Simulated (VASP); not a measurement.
# CdS (P6_3mc) in VASP: G0W0 quasiparticle levels with PBE

Aim: the G0W0 quasiparticle levels of CdS with PBE.

Program: VASP 6.6.1. These are calculated values, not measurements. Logs are shortened: lines on timing, memory, paths and dates and some standing lists are left out, and cuts for length are marked.

### 1 The cell of the first run

Symmetry: P6_3mc, No. 186, hexagonal system. Conventional cell: a = 4.197 Å, b = 4.197 Å, c = 6.830 Å, α = 90.00°, β = 90.00°, γ = 120.00°. Within 3.4 Å of Cd (site symmetry 3m) lie 4 S at 2.57 Å. Within 3.4 Å of S (site symmetry 3m) lie 4 Cd at 2.57 Å.

### 2 G0W0 quasiparticle levels, PBE

File POSCAR:

```
CdS
1.0
    4.1968524159      0.0000000000      0.0000000000
   -2.0984262080      3.6345808081      0.0000000000
    0.0000000000      0.0000000000      6.8296508636
Cd S
2 2
Direct
    0.3333333333      0.6666666667      0.0002179940
    0.6666666667      0.3333333333      0.5002179940
    0.3333333333      0.6666666667      0.3767820060
    0.6666666667      0.3333333333      0.8767820060
```

File INCAR.step1:

```
SYSTEM = CdS
PREC     = Accurate       ! precision mode
ENCUT    = 500            ! plane-wave cutoff, eV
EDIFF    = 1E-8           ! SCF threshold, eV
ISMEAR   = 0              ! smearing method
SIGMA    = 0.01           ! smearing width, eV
LREAL    = .FALSE.        ! projectors in reciprocal space
LASPH    = .TRUE.         ! aspherical terms in the spheres
NELM     = 100            ! most SCF steps
ALGO     = Normal         ! electronic algorithm
LWAVE    = .TRUE.         ! write WAVECAR
LCHARG   = .FALSE.        ! write CHGCAR
GGA      = PE             ! functional
```

File INCAR.step2:

```
SYSTEM = CdS
PREC     = Accurate       ! precision mode
ENCUT    = 500            ! plane-wave cutoff, eV
EDIFF    = 1E-8           ! SCF threshold, eV
ISMEAR   = 0              ! smearing method
SIGMA    = 0.01           ! smearing width, eV
LREAL    = .FALSE.        ! projectors in reciprocal space
LASPH    = .TRUE.         ! aspherical terms in the spheres
NELM     = 1              ! most SCF steps
ALGO     = Exact          ! electronic algorithm
LWAVE    = .TRUE.         ! write WAVECAR
LCHARG   = .FALSE.        ! write CHGCAR
GGA      = PE             ! functional
NBANDS   = 452            ! bands
LOPTICS  = .TRUE.         ! frequency-dependent dielectric function
ISTART   = 1
```

File INCAR.step3:

```
SYSTEM = CdS
PREC     = Accurate       ! precision mode
ENCUT    = 500            ! plane-wave cutoff, eV
EDIFF    = 1E-8           ! SCF threshold, eV
ISMEAR   = 0              ! smearing method
SIGMA    = 0.01           ! smearing width, eV
LREAL    = .FALSE.        ! projectors in reciprocal space
LASPH    = .TRUE.         ! aspherical terms in the spheres
ALGO     = EVGW0          ! electronic algorithm
LWAVE    = .FALSE.        ! write WAVECAR
LCHARG   = .FALSE.        ! write CHGCAR
GGA      = PE             ! functional
NELMGW   = 1            
NBANDS   = 452            ! bands
ENCUTGW  = 150.0          ! cutoff of the response function
NOMEGA   = 48             ! frequency points
PRECFOCK = Fast         
ISTART   = 1            
NBANDSGW = 26
```

File KPOINTS:

```
regular mesh
0
G
  6 6 2
  0 0 0
```

Potentials or basis: VASP PAW PBE potentials, release 64 (Cd_GW, S_GW).

Run with:

```console
$ cat potpaw_PBE.64/Cd_GW/POTCAR potpaw_PBE.64/S_GW/POTCAR > POTCAR
$ cp INCAR.step1 INCAR
$ mpirun -np 1 vasp_std > vasp.out
$ cp INCAR.step2 INCAR
$ mpirun -np 1 vasp_std > vasp.out
$ cp INCAR.step3 INCAR
$ mpirun -np 1 vasp_std > vasp.out
```

OUTCAR:

```text
SYSTEM = CdS
   PREC = Accurate
   ENCUT = 500
   EDIFF = 1E-8
   ISMEAR = 0
   LREAL = .FALSE.
   LASPH = .TRUE.
   GGA = PE
   NELMGW = 1
   ENCUTGW = 150.0
   PRECFOCK = Fast
   ISTART = 1

 ion  position               nearest neighbor table
   1  0.333  0.667  0.000-   4 2.57   4 2.57   4 2.57   3 2.57
   2  0.667  0.333  0.500-   3 2.57   3 2.57   3 2.57   4 2.57
   3  0.333  0.667  0.377-   2 2.57   2 2.57   2 2.57   1 2.57
   4  0.667  0.333  0.877-   1 2.57   1 2.57   1 2.57   2 2.57

  LATTYP: Found a hexagonal cell.
 ALAT       =     4.1968524159
 C/A-ratio  =     1.6273269076

  Lattice vectors:

 A1 = (   4.1968524159,   0.0000000000,   0.0000000000)
 A2 = (  -2.0984262080,   3.6345808081,   0.0000000000)
 A3 = (   0.0000000000,   0.0000000000,   6.8296508636)

Analysis of symmetry for initial positions (statically):
=====================================================================
 Subroutine PRICEL returns:
 Original cell was already a primitive cell.

 Routine SETGRP: Setting up the symmetry group for a
 hexagonal supercell.

 Subroutine GETGRP returns: Found 12 space group operations
 (whereof  6 operations were pure point group operations)
 out of a pool of 24 trial point group operations.

The static configuration has the point symmetry C_3v.
 The point group associated with its full space group is C_6v.

Analysis of symmetry for dynamics (positions and initial velocities):
=====================================================================
 Subroutine PRICEL returns:
 Original cell was already a primitive cell.

 Routine SETGRP: Setting up the symmetry group for a
 hexagonal supercell.

 Subroutine GETGRP returns: Found 12 space group operations
 (whereof  6 operations were pure point group operations)
 out of a pool of 24 trial point group operations.

The dynamic configuration has the point symmetry C_3v.
 The point group associated with its full space group is C_6v.

 Subroutine INISYM returns: Found 12 space group operations
 (whereof  6 operations are pure point group operations),
 and found     1 'primitive' translations

----------------------------------------------------------------------------------------

                                     Primitive cell

  volume of cell :     104.1781

  direct lattice vectors                    reciprocal lattice vectors
     4.196852416  0.000000000  0.000000000     0.238273806  0.137567446  0.000000000
    -2.098426208  3.634580808  0.000000000     0.000000000  0.275134893  0.000000000
     0.000000000  0.000000000  6.829650864     0.000000000  0.000000000  0.146420369

  length of vectors
     4.196852416  4.196852416  6.829650864     0.275134893  0.275134893  0.146420369

  position of ions in fractional coordinates (direct lattice)
     0.333333333  0.666666667  0.000217994
     0.666666667  0.333333333  0.500217994
     0.333333333  0.666666667  0.376782006
     0.666666667  0.333333333  0.876782006

  ion indices of the primitive-cell ions
   primitive index   ion index
                 1           1
                 2           2
                 3           3
                 4           4

----------------------------------------------------------------------------------------

 KPOINTS: regular mesh

Automatic generation of k-mesh.
 Grid dimensions read from file:
 generate k-points for:    6    6    2

 Generating k-lattice:

  Cartesian coordinates                     Fractional coordinates (reciprocal lattice)
     0.039712301  0.022927908  0.000000000     0.166666667 -0.000000000  0.000000000
     0.000000000  0.045855815  0.000000000     0.000000000  0.166666667  0.000000000
     0.000000000  0.000000000  0.073210185     0.000000000  0.000000000  0.500000000

  Length of vectors
     0.045855815  0.045855815  0.073210185

  Shift w.r.t. Gamma in fractional coordinates (k-lattice)
     0.000000000  0.000000000  0.000000000

 Subroutine IBZKPT returns following result:
 ===========================================

 Found     14 irreducible k-points:

 Following reciprocal coordinates:
            Coordinates               Weight
  0.000000  0.000000  0.000000      1.000000
  0.166667  0.000000  0.000000      6.000000
  0.333333 -0.000000  0.000000      6.000000
  0.500000  0.000000  0.000000      3.000000
  0.166667  0.166667  0.000000      6.000000
  0.333333  0.166667  0.000000     12.000000
  0.333333  0.333333  0.000000      2.000000
  0.000000  0.000000  0.500000      1.000000
  0.166667  0.000000  0.500000      6.000000
  0.333333 -0.000000  0.500000      6.000000
  0.500000  0.000000  0.500000      3.000000
  0.166667  0.166667  0.500000      6.000000
  0.333333  0.166667  0.500000     12.000000
  0.333333  0.333333  0.500000      2.000000
   k-points           NKPTS =     14   k-points in BZ     NKDIM =     72   number of bands    NBANDS=    452
   number of dos      NEDOS =    301   number of ions     NIONS =      4
   total plane-waves  NPLWV =  51200
   dimension x,y,z NGX =    32 NGY =   32 NGZ =   50
   dimension x,y,z NGXF=    64 NGYF=   64 NGZF=  100
   ions per type =               2   2
   NGX,Y,Z   is equivalent  to a cutoff of  12.68, 12.68, 12.17 a.u.
   NGXF,Y,Z  is equivalent  to a cutoff of  25.35, 25.35, 24.34 a.u.
 SYSTEM =  CdS
   PREC   = accura    normal or accurate (medium, high low for compatibility)
   ISTART =      1    job   : 0-new  1-cont  2-samecut
   ICHARG =      0    charge: 1-file 2-atom 10-const
   ISPIN  =      1    spin polarized calculation?
   LNONCOLLINEAR =      F non collinear calculations
   LSORBIT =      F    spin-orbit coupling
   LASPH  =      T    aspherical Exc in radial PAW
   ENCUT  =  500.0 eV  36.75 Ry    6.06 a.u.   7.65  7.65 12.45*2*pi/ulx,y,z
   NELM   =     60;   NELMIN=  2; NELMDL=  0     # of ELM steps
   EDIFF  = 0.1E-07   stopping-criterion for ELM
   LREAL  =      F    real-space projection
   EDIFFG = 0.1E-06   stopping-criterion for IOM
   NSW    =      0    number of steps for IOM
   IBRION =     -1    ionic relax: 0-MD 1-quasi-New 2-CG
   NFREE  =      0    steps in history (QN), initial steepest desc. (CG)
   ISIF   =      0    stress and relaxation
   ISYM   =      3    0-nonsym 1-usesym 2-fastsym
   POTIM  = 0.5000    time-step for ionic-motion
   TEBEG  =    0.0;   TEEND  =   0.0 temperature during run
   PSTRESS=    0.0 pullay stress
   NELECT =      36.0000    total number of electrons
   NUPDOWN=      -1.0000    fix difference up-down
   EMIN   =  10.00;   EMAX   =-10.00  energy-range for DOS
   EFERMI =   0.00;   METHOD = LEGACY
   ISMEAR =     0;   SIGMA  =   0.01  broadening in eV -4-tet -1-fermi 0-gaus
   EFERMI_NEDOS =   21; number of points for ismear=-14 and -15
   IALGO  =     38    algorithm
   IMIX   =      4    mixing-type and parameters
     AMIX     =   0.40;   BMIX     =  1.00
     AMIX_MAG =   1.60;   BMIX_MAG =  1.00
  volume/ion in A,a.u.               =      26.04       175.76
  Fermi-wavevector in a.u.,A,eV,Ry     =   1.148815  2.170946 17.956646  1.319776
  Thomas-Fermi vector in A             =   2.285488
   LORBIT       =      0    0 simple, 1 ext, 2 COOP (PROOUT), +10 PAW based schemes
   GGA     = PE    functional components
   LHFCALC =     T    Hartree Fock is set to
   PRECFOCK=fast      Normal, Fast or Accurate (Low or Medium for compatibility)
   ENCUT4O =  -1.0   cutoff for four orbital integrals eV
   NKREDX  =     1    reduce k-point grid by
   NKREDY  =     1    reduce k-point grid by
   NKREDZ  =     1    reduce k-point grid by
   AEXX    =    1.0000 exact exchange contribution
   HFSCREEN=    0.0000 screening length (either q_TF or 0.3 A-1)
   HFSCREENC=   0.0000 screening length for correlation (either q_TF or 0.3 A-1)
   ENCUTFOCK=  -1.0 apply spherical cutoff to Coloumb kernel
   IVDW    =     0    specifies the selected vdW correction
   LEPSILON=     F    determine dielectric tensor
   LRPA    =     F    only Hartree local field effects (RPA)
   LRPAFORCE           =     F    calculate RPA forces
   ENCUTGW             = 150.0    cutoff for response function in eV
   ENCUTGWSOFT         = 120.0    soft cutoff for Coulomb kernel in GW response function in eV
   ENCUTLF             =  -1.0    cutoff for local field effects
   NELMGW              =     1    number of iterations in solving QP/BSE equation
   NELMHF              =     1    number of iterations in the inner HF iteration
   NKREDLFX            =     1    NKREDLFY  =   1   NKREDLFZ  =   1
 non-spin polarized calculation
 Gauss-broadening in eV      SIGMA  =   0.01
  energy-cutoff  :      500.00
  volume of cell :      104.18
 maximum number of plane-waves:      2662
 NGX is ok and might be reduce to    32
   NGX = 15   NGY = 15   NGZ = 25
 maximum number of plane-waves:       458
 NGX is ok and might be reduce to    18

 QP shifts <psi_nk| G(iteration)W_0 |psi_nk>: iteration 1
 for sc-GW calculations column KS-energies equals QP-energies in previous step
 and V_xc(KS)=  KS-energies - (<T + V_ion + V_H > + <T+V_H+V_ion>^1  + <V_x>^1)

 k-point   1 :       0.0000    0.0000    0.0000
  band No.  KS-energies  QP-energies   sigma(KS)   V_xc(KS)     V^pw_x(r,r')   Z            occupation Imag(sigma)

      1      -9.9018     -10.3553     -13.7253     -12.9922     -20.8595       0.6186       2.0000       0.9968
      2      -9.5129     -10.0290     -14.3553     -13.5410     -21.3265       0.6337       2.0000       0.9371
      3      -5.3624      -7.2551     -17.9219     -15.2003     -22.9575       0.6954       2.0000       0.2590
      4      -5.3575      -7.2401     -17.9186     -15.2070     -22.9549       0.6943       2.0000       0.2596
      5      -5.3575      -7.2401     -17.9186     -15.2070     -22.9549       0.6943       2.0000       0.2596
      6      -5.2832      -7.1878     -17.9981     -15.2663     -23.0109       0.6972       2.0000       0.2545
[... 18 lines left out ...]
     25       9.7047      10.0595      -9.4150      -9.8865      -4.7771       0.7525       0.0000      -0.1169
     26       9.7134       9.8610      -9.6300      -9.8323      -4.7831       0.7298       0.0000      -0.1605

 k-point   2 :       0.1667    0.0000    0.0000
  band No.  KS-energies  QP-energies   sigma(KS)   V_xc(KS)     V^pw_x(r,r')   Z            occupation Imag(sigma)

      1      -9.8160     -10.2837     -13.8511     -13.1003     -20.9450       0.6228       2.0000       0.9846
      2      -9.4759     -10.0005     -14.4201     -13.5947     -21.3741       0.6355       2.0000       0.9298
      3      -5.3346      -7.2323     -17.9385     -15.2156     -22.9690       0.6969       2.0000       0.2587
      4      -5.3241      -7.2148     -17.9574     -15.2394     -22.9891       0.6956       2.0000       0.2591
      5      -5.2877      -7.1647     -17.8300     -15.1360     -22.8404       0.6967       2.0000       0.2619
      6      -5.2396      -7.1527     -18.0142     -15.2769     -23.0176       0.6989       2.0000       0.2543
[... 18 lines left out ...]
     25       9.6202       9.8735      -9.3127      -9.6505      -4.6557       0.7498       0.0000      -0.1309
     26      10.2419      10.5959      -9.5787     -10.0535      -4.7757       0.7455       0.0000      -0.1399

 k-point   3 :       0.3333   -0.0000    0.0000
  band No.  KS-energies  QP-energies   sigma(KS)   V_xc(KS)     V^pw_x(r,r')   Z            occupation Imag(sigma)

      1      -9.6310     -10.1323     -14.1529     -13.3570     -21.1602       0.6300       2.0000       0.9575
      2      -9.4141      -9.9566     -14.5349     -13.6880     -21.4580       0.6407       2.0000       0.9178
      3      -5.2863      -7.1900     -17.9667     -15.2368     -22.9808       0.6973       2.0000       0.2560
      4      -5.2730      -7.1832     -18.0069     -15.2743     -23.0229       0.6990       2.0000       0.2558
      5      -5.1590      -7.0840     -18.0022     -15.2574     -22.9749       0.7013       2.0000       0.2498
      6      -5.1405      -7.0778     -18.2000     -15.4387     -23.2058       0.7016       2.0000       0.2534
[... 294 lines left out ...]
      1      -9.4527      -9.9854     -14.4595     -13.6234     -21.3950       0.6372       2.0000       0.9266
      2      -9.4527      -9.9854     -14.4595     -13.6234     -21.3950       0.6372       2.0000       0.9266
      3      -5.2199      -7.1460     -17.9898     -15.2434     -22.9828       0.7013       2.0000       0.2517
      4      -5.2199      -7.1460     -17.9898     -15.2434     -22.9828       0.7013       2.0000       0.2517
      5      -5.1804      -7.1158     -18.1203     -15.3621     -23.1237       0.7017       2.0000       0.2530
      6      -5.1804      -7.1158     -18.1203     -15.3621     -23.1237       0.7017       2.0000       0.2530
[... 18 lines left out ...]
     25      10.5498      10.8078      -9.2062      -9.5513      -4.3836       0.7475       0.0000      -0.1632
     26      10.5498      10.8078      -9.2062      -9.5513      -4.3836       0.7475       0.0000      -0.1632

 k-point  14 :       0.3333    0.3333    0.5000
  band No.  KS-energies  QP-energies   sigma(KS)   V_xc(KS)     V^pw_x(r,r')   Z            occupation Imag(sigma)

      1      -9.4225      -9.9622     -14.5153     -13.6719     -21.4398       0.6398       2.0000       0.9197
      2      -9.4225      -9.9622     -14.5153     -13.6719     -21.4398       0.6398       2.0000       0.9197
      3      -5.1929      -7.1262     -18.0579     -15.3035     -23.0570       0.7019       2.0000       0.2518
      4      -5.1929      -7.1262     -18.0579     -15.3035     -23.0570       0.7019       2.0000       0.2518
      5      -5.1799      -7.1184     -18.0927     -15.3335     -23.0880       0.7025       2.0000       0.2517
      6      -5.1799      -7.1184     -18.0927     -15.3335     -23.0880       0.7025       2.0000       0.2517
[... 18 lines left out ...]
     25      11.4395      11.6008      -8.6253      -8.8378      -4.0049       0.7590       0.0000      -0.1665
     26      11.4395      11.6008      -8.6253      -8.8378      -4.0049       0.7590       0.0000      -0.1665
```

Run time: 3.8 h. Hardware: 1 thread of Intel Xeon 8259CL, shared host; peak memory 2.4 GiB.

What came out:

- Quasiparticle gap: 1.94 eV
- Least direct quasiparticle gap: 1.94 eV
- Band gap of the starting levels on the mesh: 1.11 eV
- Least direct gap of the starting levels on the mesh: 1.11 eV

Caveat: the k points lie up to 0.46 Å⁻¹ apart; bands, screening cutoff and mesh are small and nothing is extrapolated, so the quasiparticle values aren't converged.
